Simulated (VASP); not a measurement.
# ZrF3 (R-3c) in VASP: single point with HSE06

Aim: the single point of ZrF3 with HSE06.

All numbers are computed with VASP 6.6.1; they aren't measurements. Logs are shortened: lines on timing, memory, paths and dates and some standing lists are left out, and cuts for length are marked.

## Step 1: The cell of the first run

The structure is trigonal, space group R-3c (No. 167). The conventional cell has a = 5.148 Å, b = 5.148 Å, c = 13.849 Å, α = 90.00°, β = 90.00°, γ = 120.00°. Zr (site symmetry -3) has 6 F at 1.95 Å within 2.6 Å. Within 2.6 Å of F (site symmetry 2) lie 2 Zr at 1.95 Å.

## Step 2: Single point, HSE06

The input, POSCAR:

```
ZrF3
1.0
    5.1476480000      0.0000000000      0.0000000000
   -2.5738240000      4.4579960000      0.0000000000
   -2.5738240000      1.4859990000      4.6162700000
Zr F
2 6
Direct
    0.0000000000      0.0000000000      0.0000000000
    0.5000000000      0.5000000000      0.5000000000
    0.8523000000      0.3523000000      0.7500000000
    0.6477000000      0.7500000000      0.7500000000
    0.2500000000      0.1477000000      0.7500000000
    0.1477000000      0.6477000000      0.2500000000
    0.3523000000      0.2500000000      0.2500000000
    0.7500000000      0.8523000000      0.2500000000
```

The input, INCAR.step1:

```
SYSTEM = ZrF3
ALGO     = Normal         ! electronic algorithm
EDIFF    = 1E-5           ! SCF threshold, eV
ENCUT    = 520            ! plane-wave cutoff, eV
GGA      = PE             ! functional
ISIF     = 2              ! what is computed and relaxed
ISMEAR   = 0              ! smearing method
LASPH    = .True.         ! aspherical terms in the spheres
LCHARG   = .False.        ! write CHGCAR
LREAL    = .False.        ! projectors in reciprocal space
LWAVE    = .True.         ! write WAVECAR
NBANDS   = 43             ! bands
NELM     = 80             ! most SCF steps
PREC     = Accurate       ! precision mode
SIGMA    = 0.0765         ! smearing width, eV
```

The input, INCAR.step2:

```
SYSTEM = ZrF3
ALGO     = Normal         ! electronic algorithm
EDIFF    = 1E-7           ! SCF threshold, eV
ENCUT    = 520            ! plane-wave cutoff, eV
GGA      = PE             ! functional
HFSCREEN = 0.2079         ! screening, 1/A
ISIF     = 2              ! what is computed and relaxed
ISMEAR   = 0              ! smearing method
ISTART   = 1            
LASPH    = .True.         ! aspherical terms in the spheres
LCHARG   = .False.        ! write CHGCAR
LHFCALC  = .True.         ! exact exchange
LREAL    = .False.        ! projectors in reciprocal space
LWAVE    = .False.        ! write WAVECAR
NBANDS   = 43             ! bands
NELM     = 80             ! most SCF steps
PREC     = Accurate       ! precision mode
PRECFOCK = Fast         
SIGMA    = 0.0765         ! smearing width, eV
```

The input, KPOINTS:

```
k-points
0
Gamma
  3 3 3
  0 0 0
```

Potentials or basis: VASP PAW PBE potentials, release 64 (Zr_sv, F).

Command:

```bash
> cat potpaw_PBE.64/Zr_sv/POTCAR potpaw_PBE.64/F/POTCAR > POTCAR
> cp INCAR.step1 INCAR
> mpirun -np 1 vasp_std > vasp.out
> cp INCAR.step2 INCAR
> mpirun -np 1 vasp_std > vasp.out
```

OUTCAR:

```text
SYSTEM = ZrF3
   EDIFF = 1E-7
   ENCUT = 520
   GGA = PE
   HFSCREEN = 0.2079
   ISIF = 2
   ISMEAR = 0
   ISTART = 1
   LASPH = .True.
   LHFCALC = .True.
   LREAL = .False.
   NELM = 80
   PREC = Accurate
   PRECFOCK = Fast

 ion  position               nearest neighbor table
   1  0.000  0.000  0.000-   5 1.95   8 1.95   6 1.95   3 1.95   7 1.95   4 1.95   2 3.76   2 3.76
                             2 3.76   2 3.76   2 3.76   2 3.76
   2  0.500  0.500  0.500-   3 1.95   6 1.95   5 1.95   8 1.95   7 1.95   4 1.95   1 3.76   1 3.76
                             1 3.76   1 3.76   1 3.76   1 3.76
   3  0.852  0.352  0.750-   2 1.95   1 1.95
   4  0.648  0.750  0.750-   1 1.95   2 1.95
   5  0.250  0.148  0.750-   1 1.95   2 1.95
   6  0.148  0.648  0.250-   2 1.95   1 1.95
   7  0.352  0.250  0.250-   1 1.95   2 1.95
   8  0.750  0.852  0.250-   1 1.95   2 1.95

  LATTYP: Found a trigonal (rhomboedric) cell.
 ALAT       =     5.4902381443
 COS(alpha) =     0.5604526697

  Lattice vectors:

 A1 = (   0.0000000000,  -2.9719970000,   4.6162700000)
 A2 = (   2.5738240000,   1.4859990000,   4.6162700000)
 A3 = (  -2.5738240000,   1.4859990000,   4.6162700000)

Analysis of symmetry for initial positions (statically):
=====================================================================
 Subroutine PRICEL returns:
 Original cell was already a primitive cell.

 Routine SETGRP: Setting up the symmetry group for a
 trigonal (rhombohedral) supercell.

 Subroutine GETGRP returns: Found 12 space group operations
 (whereof  6 operations were pure point group operations)
 out of a pool of 12 trial point group operations.

The static configuration has the point symmetry S_6 .
 The point group associated with its full space group is D_3d.

Analysis of symmetry for dynamics (positions and initial velocities):
=====================================================================
 Subroutine PRICEL returns:
 Original cell was already a primitive cell.

 Routine SETGRP: Setting up the symmetry group for a
 trigonal (rhombohedral) supercell.

 Subroutine GETGRP returns: Found 12 space group operations
 (whereof  6 operations were pure point group operations)
 out of a pool of 12 trial point group operations.

The dynamic configuration has the point symmetry S_6 .
[... 103 lines left out ...]
   PSTRESS=    0.0 pullay stress
   NELECT =      66.0000    total number of electrons
   NUPDOWN=      -1.0000    fix difference up-down
   EMIN   =  10.00;   EMAX   =-10.00  energy-range for DOS
   EFERMI =   0.00;   METHOD = LEGACY
   ISMEAR =     0;   SIGMA  =   0.08  broadening in eV -4-tet -1-fermi 0-gaus
   EFERMI_NEDOS =   21; number of points for ismear=-14 and -15
   IALGO  =     38    algorithm
   IMIX   =      1    mixing-type and parameters
     AMIX     =   0.40;   BMIX     =  1.00
     AMIX_MAG =   1.60;   BMIX_MAG =  1.00
  volume/ion in A,a.u.               =      13.24        89.36
  Fermi-wavevector in a.u.,A,eV,Ry     =   1.398222  2.642257 26.599740  1.955026
  Thomas-Fermi vector in A             =   2.521402
   LORBIT       =      0    0 simple, 1 ext, 2 COOP (PROOUT), +10 PAW based schemes
   GGA     = PE    functional components
   LHFCALC =     T    Hartree Fock is set to
   PRECFOCK=fast      Normal, Fast or Accurate (Low or Medium for compatibility)
   ENCUT4O =  -1.0   cutoff for four orbital integrals eV
   NKREDX  =     1    reduce k-point grid by
   NKREDY  =     1    reduce k-point grid by
   NKREDZ  =     1    reduce k-point grid by
   AEXX    =    0.2500 exact exchange contribution
   HFSCREEN=    0.2079 screening length (either q_TF or 0.3 A-1)
   HFSCREENC=   0.2079 screening length for correlation (either q_TF or 0.3 A-1)
   ENCUTFOCK=  -1.0 apply spherical cutoff to Coloumb kernel
   IVDW    =     0    specifies the selected vdW correction
   LEPSILON=     F    determine dielectric tensor
   LRPA    =     F    only Hartree local field effects (RPA)
 non-spin polarized calculation
 Gauss-broadening in eV      SIGMA  =   0.08
  energy-cutoff  :      520.00
  volume of cell :      105.94
 maximum number of plane-waves:      2870
 NGX is ok and might be reduce to    40

 number of electron      65.9999995 magnetization

 Free energy of the ion-electron system (eV)
  ---------------------------------------------------
  ext. energy  EPLUGINS =         0.00000000
  ---------------------------------------------------
  free energy    TOTEN  =       -63.10215599 eV

  energy without entropy =      -63.08878082  energy(sigma->0) =      -63.09546841

 E-fermi :   8.4796     XC(G=0):  -7.9653

 val. band max:        8.4370311491   @ k =   0.3333   0.0000   0.3333
 cond. band min:       8.5003559606   @ k =   0.0000   0.0000   0.3333
 fundamental gap:      0.0633248114
 Fermi energy:         8.4795506650

 k-point     1 :       0.0000    0.0000    0.0000
  band No.  band energies     occupation
      1     -47.2180      2.00000
      2     -46.8997      2.00000
      3     -26.9293      2.00000
      4     -26.8418      2.00000
      5     -26.8418      2.00000
      6     -24.3357      2.00000
[... 265 lines left out ...]
     42      13.3598      0.00000
     43      13.7672      0.00000

------------------------ aborting loop because EDIFF is reached ----------------------------------------

  FORCE on cell =-STRESS in cart. coord.  units (eV):
  Direction    XX          YY          ZZ          XY          YZ          ZX
  --------------------------------------------------------------------------------------
  -------------------------------------------------------------------------------------
  Total       25.8090674     25.8090913     28.8489647      0.0000000      0.0000021     -0.0000000
  in kB      390.3401062    390.3404673    436.3159574      0.0000000      0.0000315     -0.0000000
  external PRESSURE =     405.6655103 kB  Pullay stress =       0.0000000 kB

 VOLUME and BASIS-vectors are now :
 -----------------------------------------------------------------------------
  energy-cutoff  :      520.00
  volume of cell :      105.94
      direct lattice vectors                 reciprocal lattice vectors
     5.147648000  0.000000000  0.000000000     0.194263477  0.112158019  0.072208362
    -2.573824000  4.457996000  0.000000000     0.000000000  0.224316038 -0.072208386
    -2.573824000  1.485999000  4.616270000     0.000000000  0.000000000  0.216625111

 POSITION                                       TOTAL-FORCE (eV/Angst)
 -----------------------------------------------------------------------------------
      0.00000      0.00000      0.00000         0.000000      0.000000      0.000000
      0.00000      2.97200      2.30814         0.000000      0.000000      0.000000
      1.55021      2.68505      3.46220         0.721831      1.250248     -0.000000
     -0.52660      4.45800      3.46220        -1.443661      0.000000      0.000000
     -1.02361      1.77295      3.46220         0.721831     -1.250248      0.000000
     -1.55021      3.25894      1.15407        -0.721831     -1.250248     -0.000000
      0.52660      1.48600      1.15407         1.443661      0.000000     -0.000000
      1.02361      4.17105      1.15407        -0.721831      1.250248      0.000000
 -----------------------------------------------------------------------------------
    total drift:                                0.000000     -0.000000     -0.000000

  FREE ENERGIE OF THE ION-ELECTRON SYSTEM (eV)
  ---------------------------------------------------
  free  energy   TOTEN  =       -63.1021559898 eV

  energy  without entropy=      -63.0887808246  energy(sigma->0) =      -63.09546841
```

OUTCAR.step1:

```text
SYSTEM = ZrF3
   EDIFF = 1E-5
   ENCUT = 520
   GGA = PE
   ISIF = 2
   ISMEAR = 0
[... 505 lines left out ...]
     -1.02361      1.77295      3.46220         0.776512     -1.344958      0.000000
     -1.55021      3.25894      1.15407        -0.776512     -1.344958     -0.000000
      0.52660      1.48600      1.15407         1.553024      0.000000      0.000000
      1.02361      4.17105      1.15407        -0.776512      1.344958      0.000000
 -----------------------------------------------------------------------------------
    total drift:                                0.000000     -0.000000     -0.000000

  FREE ENERGIE OF THE ION-ELECTRON SYSTEM (eV)
  ---------------------------------------------------
  free  energy   TOTEN  =       -50.7574619124 eV

  energy  without entropy=      -50.7032909882  energy(sigma->0) =      -50.73037645
```

Run time: 70 min. Hardware: 1 thread of Intel Xeon Platinum 8259CL at 2.50GHz (Skylake/Cascade Lake), shared host; peak memory 0.37 GiB.

What came out:

```
Free energy            : -63.1022 eV
Pressure               : 40.6 GPa
Largest force          : 1.444 eV/Å
Band gap on the k mesh : zero (bands 33 and 34 overlap by 0.37 eV)
```

Forces in eV/Å, atoms in the order of the input:
```
Zr   0.000  0.000  0.000
Zr   0.000  0.000  0.000
F    0.722  1.250  0.000
F   -1.444  0.000  0.000
F    0.722 -1.250  0.000
F   -0.722 -1.250  0.000
F    1.444  0.000  0.000
F   -0.722  1.250  0.000
```

Stress tensor (GPa, compression positive):
```
39.03  0.00  0.00
 0.00 39.03  0.00
 0.00  0.00 43.63
```

Levels at points of the mesh, in eV from the Fermi level:
| k point | band 31 | band 32 | band 33 | band 34 | band 35 | band 36 |
| --- | --- | --- | --- | --- | --- | --- |
| (0.00, 0.00, 0.00) | -11.10 | -11.10 | -0.72 | -0.35 | -0.35 | -0.12 |

Caveat: the k points lie up to 0.49 Å⁻¹ apart; the PAW data sets were made with another functional, which shifts forces and pressure a little.

The gap in the log of VASP goes by the Fermi energy; the results here count the filled bands.